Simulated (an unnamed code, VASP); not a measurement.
**One calculation of Ni, two programs**

File INCAR:

```
ALGO = Normal
EDIFF = 1E-6
ENCUT = 520
GGA = CA
ISIF = 2
ISMEAR = -1
ISPIN = 2
LASPH = T
LCHARG = T
LELF = T
LMAXMIX = 4
LORBIT = 11
LREAL = F
LVHAR = T
LWAVE = F
MAGMOM = 0.607
NBANDS = 15
NELM = 150
PREC = Accurate
SIGMA = 0.05
```

The input KPOINTS:

```
k-points
0
Gamma
  4 4 4
```

POSCAR

```
Ni
1.0
    0.0000000000      1.7124646296      1.7124646296
    1.7124646296      0.0000000000      1.7124646296
    1.7124646296      1.7124646296      0.0000000000
Ni
1
Direct
    0.0000000000      0.0000000000      0.0000000000
```

Input for the unnamed code:

```yaml
crystal:
  lattice:
    - [0.0, 1.7124646296, 1.7124646296]
    - [1.7124646296, 0.0, 1.7124646296]
    - [1.7124646296, 1.7124646296, 0.0]
  atoms:
    - { symbol: Ni, position: [0.0, 0.0, 0.0], spin: 0.607 }
hamiltonian:
  xc: lda
  pseudopotentials:
    kind: paw
    paw:
      Ni: "pseudopotentials/Ni.paw"
basis:
  ecutwfc: 420
  fft_grid_basis: typed
kpoints:
  mp_grid: { grid: [4, 4, 4], shift: [0, 0, 0] }
magnetization:
  spin_polarized: true
scf:
  occupations: { method: fermi_dirac, width: 0.05 }
  lower_state_search: "off"
output:
  stress: true
```

Alike in both runs: task single point; functional LDA; k mesh 4 × 4 × 4; occupations fermi-dirac, width 0.05 eV; collinear spin.

|  | VASP | unnamed code |
| --- | --- | --- |
| version | VASP 6.6.1 | unnamed code |
| potentials or method | VASP PAW LDA potentials, release 64 (Ni), cutoff 520 eV | plane waves (420 eV) with PAW, scalar-relativistic |
| valence electrons in the cell | 10 | 18 |

The unnamed code gave:

| Quantity | Value |
| --- | --- |
| pressure (GPa) | -3.7 |
| net moment per atom (μB) | 0.59 |
| size of the moment on the site where the two differ most (μB) | 0.63 |

What did VASP give for the same quantities?

Pressure (GPa): -3.9; net moment per atom (μB): 0.59; size of the moment on the site where the two differ most (μB): 0.60.

LDA's correlation is that of Perdew and Zunger in VASP and of Perdew and Wang (1992) in the unnamed code. Site moments also hang on the region over which each program counts them. VASP's potentials hold 10 valence electrons a cell and the unnamed code's 18, so a difference there can come from the potentials and not from the codes.

The k mesh is coarse, so the values compare programs but aren't converged.

How long it took:

- unnamed code: 0.37 s of wall time on 2 threads of an Arm Neoverse V2, started by `dft run input.yaml --threads 2 --pin off --max-ram 5120MiB --backend cpu --events-out ev --progress --plain --runs-dir out`.

Each time is that of a single run on a shared host, so it is rough. A run may also have computed things that aren't shown. The unnamed code was a development build. These times show the scale of the cost.
